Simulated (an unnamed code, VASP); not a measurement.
Two plane-wave programs on MnAs

```
Mn As
1.0
     0.00000    2.75560    2.75560
     2.75560    0.00000    2.75560
     2.75560    2.75560    0.00000
Mn As
1 1
Cartesian
  0.0000 0.0000 0.0000
  1.3778 1.3778 1.3778
```

Alike in both runs: functional PBEsol; k mesh 14 × 14 × 14; occupations gaussian, width 0.1 eV; collinear spin.

The unnamed code relaxed the structure, and its values are those at the end. VASP's run is a single point on that final structure, the one shown.

```csv
,VASP,unnamed code
version,VASP 6.6.1,unnamed code
potentials or method,"VASP PAW PBE potentials, release 64 (Mn_pv, As), cutoff 520 eV","scalar-relativistic, plane waves, PAW"
valence electrons in the cell,18,30
```

The unnamed code gave:

```
gap on the k mesh at the Fermi level (eV)                     : none
pressure (GPa)                                                : 0.0
net moment per atom (μB)                                      : 1.68
size of the moment on the site where the two differ most (μB) : 3.19
```

**Question.** Which values does VASP return?

**Answer.** gap on the k mesh at the Fermi level (eV): none; pressure (GPa): 0.1; net moment per atom (μB): 1.68; size of the moment on the site where the two differ most (μB): 3.33.

VASP's potentials were made for PBE, not for PBEsol. Site moments also hang on the region over which each program counts them. A gap of «none» marks a metal or a gap that the smearing closes. VASP's potentials hold 18 valence electrons a cell and the unnamed code's 30, so a difference there can come from the potentials and not from the codes.
